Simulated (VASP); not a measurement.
Crystal: Co.

```
CELL_PARAMETERS angstrom
0.00000 2.46343 2.46343
2.46343 0.00000 2.46343
2.46343 2.46343 0.00000
ATOMIC_POSITIONS crystal
Co 0.12500 0.12500 0.12500
Co 0.87500 0.87500 0.87500
```

This isn't the form of Co at room conditions, which is hcp.

| Quantity | Value |
| --- | --- |
| Program | VASP 6.6.1 |
| Task | relaxation of cell and atoms |
| Functional | RPBE |
| Potentials or basis | VASP PAW PBE potentials, release 64 (Co) |
| Cutoff | 600 eV |
| k mesh | 11 × 11 × 11 |
| Occupations | fermi-dirac, width 0.05 eV |
| Spin | collinear spin, ferromagnetic start |
| Starting moments | [1.7, 1.7] μB |

At the start: pressure 5.5 GPa; volume 14.95 Å³/atom.

Task: How do energy, volume and symmetry change on relaxing?

Result: Over 5 steps the energy falls by 99.4 meV/atom and the volume is 16.87 Å³/atom (+12.8 %); space group Fd-3m (No. 227, to 0.1 Å) before and after; moment 3.49 μB per cell.

Step by step:
| step | energy change (eV) | largest force (eV/Å) | pressure (GPa) | volume (Å³) |
| --- | --- | --- | --- | --- |
| 1 | 0.0000 | 0.0000 | 5.45 | 29.90 |
| 2 | -0.1769 | 0.0000 | 4.55 | 32.15 |
| 3 | 0.0100 | 0.0000 | -9.77 | 39.60 |
| 4 | -0.1977 | 0.0000 | -0.96 | 34.10 |
| 5 | -0.1987 | 0.0000 | 0.04 | 33.74 |

Final structure:
```
Co
1.0
     0.00000    2.56462    2.56462
     2.56462    0.00000    2.56462
     2.56462    2.56462    0.00000
Co
2
Cartesian
  0.6412 0.6412 0.6412
  4.4881 4.4881 4.4881
```

Caveat: the PAW data sets were made with another functional, which shifts forces and pressure a little.

Cost: the RPBE cell relaxation behind this (2 atoms in its input) needed 3.2 min of wall time on one MPI rank of AMD EPYC 9R14 (Zen 4). The command was `mpirun -np 1 vasp_std > vasp.out`. The host was shared with other jobs, which can slow a run.
